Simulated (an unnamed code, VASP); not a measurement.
Zn2SiN2: VASP beside the unnamed code

```
Zn Si N
1.0
     5.01267    0.00000    0.00000
    -2.50633    4.34110    0.00000
     0.00000    0.00000    3.57834
Zn Si N
2 1 2
Direct
  0.33333 0.66667 0.50000
  0.66667 0.33333 0.50000
  0.00000 0.00000 0.50000
  0.33333 0.66667 0.00000
  0.66667 0.33333 0.00000
```

Alike in both runs: task relaxation of cell and atoms; functional PBE; k mesh 6 × 6 × 6; occupations gaussian, width 0.1 eV; no spin polarisation.

```csv
,VASP,unnamed code
version,VASP 6.6.1,unnamed code
potentials or method,"VASP PAW PBE potentials, release 64 (Zn, Si, N)","scalar-relativistic, plane waves, PAW"
plane-wave cutoff (eV),600,420
valence electrons in the cell,38,38
```

The unnamed code gave:

* gap on the k mesh at the Fermi level, each at its own relaxed structure (eV): none
* relaxed volume (Å³/atom): 15.91
* relaxed length of the cell vector where the two differ most in proportion (Å): 3.547

**Question.** Estimate VASP's values.

**Answer.** gap on the k mesh at the Fermi level, each at its own relaxed structure (eV): none; relaxed volume (Å³/atom): 15.93; relaxed length of the cell vector where the two differ most in proportion (Å): 3.564.

A gap of «none» marks a metal or a gap that the smearing closes.

How long it took:

- unnamed code: 14 s of wall time on 1 thread of an Arm Neoverse V2, started by `dft run input.yaml --threads 1 --pin off --max-ram 2560MiB --backend cpu --events-out ev --progress --plain --runs-dir out`.

Each run was timed once on a host shared with other jobs, which can slow it. The unnamed code's time covers its whole relaxation, of 5 steps. The unnamed code was a development build. These times show the scale of the cost.
